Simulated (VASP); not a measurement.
AlAs: single point with PBE+D3(BJ)

Crystal: AlAs.

```
CELL_PARAMETERS angstrom
0.00000 2.77262 2.77262
2.77262 0.00000 2.77262
2.77262 2.77262 0.00000
ATOMIC_POSITIONS crystal
As 0.75000 0.75000 0.75000
Al 0.00000 0.00000 0.00000
```

| Quantity | Value |
| --- | --- |
| Program | VASP 6.6.1 |
| Task | single point |
| Functional | PBE |
| Dispersion | D3(BJ) |
| Potentials or basis | VASP PAW PBE potentials, release 64 (As, Al) |
| Cutoff | 500 eV |
| k mesh | 8 × 8 × 8 |
| Occupations | fermi-dirac, width 0.05 eV |
| Spin | no spin polarisation |
| Dipole correction | no |
| Further INCAR settings | ALGO = Normal; EDIFF = 1e-06; NBANDS = 11 |

```json
{
 "Pressure": "5.6 GPa",
 "Band gap on the k mesh": "1.32 eV, indirect (least direct gap 2.56 eV)",
 "Dispersion energy per atom": "-0.339 eV"
}
```

Levels at points of the mesh, in eV from the valence-band top:
| k point | band 1 | band 2 | band 3 | band 4 | band 5 | band 6 | band 7 | band 8 | band 9 |
| --- | --- | --- | --- | --- | --- | --- | --- | --- | --- |
| (0.00, 0.00, 0.00) | -12.23 | 0.00 | 0.00 | 0.00 | 2.56 | 4.39 | 4.39 | 4.39 | 9.13 |
| (0.50, 0.00, 0.00) | -10.66 | -5.86 | -0.87 | -0.87 | 2.38 | 4.72 | 4.72 | 7.86 | 11.72 |
| (0.50, 0.50, 0.00) | -10.04 | -5.66 | -2.32 | -2.32 | 1.32 | 2.29 | 10.82 | 10.82 | 12.48 |

Run time: 20 s on 1 thread of Intel(R) Xeon(R) Platinum 8488C (Sapphire Rapids) (shared host), peak memory 0.18 GiB.

A k mesh can miss the band edges.
